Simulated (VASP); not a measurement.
A run of VASP 6.6.1 is set up as follows.

Contents of INCAR:

```
SYSTEM = W2Se3S
ALGO = Normal ; DIPOL = 0.5 0.5 0.501
EDIFF = 1E-6 ; ENCUT = 400
GGA_COMPAT = .FALSE. ; IDIPOL = 3
ISIF = 2 ; ISMEAR = 0
LASPH = .TRUE. ; LCHARG = .TRUE.
LDIPOL = .TRUE. ; LELF = .TRUE.
LREAL = .FALSE. ; LVACPOTAV = .TRUE.
LVHAR = .TRUE. ; LWAVE = .FALSE.
NBANDS = 35 ; NELM = 120
NELMDL = -8 ; PREC = Accurate
SIGMA = 0.04
```

File KPOINTS:

```
k-points
0
G
  12 12 1
  0 0 0
```

The input POSCAR:

```
W2Se3S
1.0
    3.2164284126      0.0000000000      0.0000000000
   -1.6082142063      2.7855087148      0.0000000000
    0.0000000000      0.0000000000     24.5600000000
Se W S
3 2 1
Direct
    0.6666666667      0.3333333333      0.3036050402
    0.6666666667      0.3333333333      0.4402104337
    0.0000000000      0.0000000000      0.6967776654
    0.3333333333      0.6666666667      0.3719018895
    0.3333333333      0.6666666667      0.6280844738
    0.0000000000      0.0000000000      0.5663423214
```

Potentials or basis: VASP PAW LDA potentials, release 64 (Se, W_sv, S).

Launch:

```sh
$ cat potpaw_LDA.64/Se/POTCAR potpaw_LDA.64/W_sv/POTCAR potpaw_LDA.64/S/POTCAR > POTCAR
$ mpirun -np 1 vasp_std > vasp.out
```

Task: Predict the band gap on the k mesh.

Result: 1.11 eV (least direct gap 1.13 eV).

Task: Predict the largest force.

Result: 0.107 eV/Å.

Forces in eV/Å, atoms in the order of the input:
```
Se   0.000  0.000 -0.107
Se   0.000  0.000  0.104
Se   0.000  0.000  0.103
W    0.000  0.000  0.000
W    0.000  0.000 -0.057
S    0.000  0.000 -0.043
```

Caveat: spin-orbit coupling is left out, which moves the levels of the heavy elements.

Time and hardware: the LDA single point behind this (6 atoms in its input) took 2.2 min on one MPI rank of Intel Xeon (Emerald Rapids). The host was shared with other jobs.
